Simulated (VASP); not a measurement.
Here is a VASP 6.6.1 calculation.

Contents of INCAR:

```
ALGO = Normal ; EDIFF = 1E-6
ENCUT = 500 ; GGA = PS
GGA_COMPAT = F ; ISIF = 2
ISMEAR = -1 ; LASPH = T
LCHARG = F ; LREAL = F
LWAVE = F ; NBANDS = 36
NELM = 120 ; PREC = Accurate
SIGMA = 0.02
```

Contents of KPOINTS:

```
k-points
0
Gamma
  5 5 2
```

Contents of POSCAR:

```
HgTe
1.0
    4.5001312802      0.0000000000      0.0000000000
   -2.2500656401      3.8972276501      0.0000000000
    0.0000000000      0.0000000000     11.1746540906
Hg Te
3 3
Direct
    0.6883190000      0.6883190000      0.0000000000
    0.3116810000      0.0000000000      0.6666666667
    0.0000000000      0.3116810000      0.3333333333
    0.5137170000      0.5137170000      0.5000000000
    0.4862830000      0.0000000000      0.1666666667
    0.0000000000      0.4862830000      0.8333333333
```

Potentials or basis: VASP PAW PBE potentials, release 64 (Hg, Te).

The run is started by

```bash
$ cat potpaw_PBE.64/Hg/POTCAR potpaw_PBE.64/Te/POTCAR > POTCAR
$ mpirun -np 1 vasp_std > vasp.out
```

(1) Predict the band gap on the k mesh.

(2) What does it give for the pressure?

## Answers

(1) 0.47 eV (least direct gap 0.59 eV).

(2) -2.1 GPa.

Caveat: the PAW data sets were made with another functional, which shifts forces and pressure a little; spin-orbit coupling is left out, which moves the levels of the heavy elements.

Timing: the PBEsol single point behind this (6 atoms in its input) took 87 s of wall time on one MPI rank of Intel Xeon 8481C. The host was shared with other jobs.
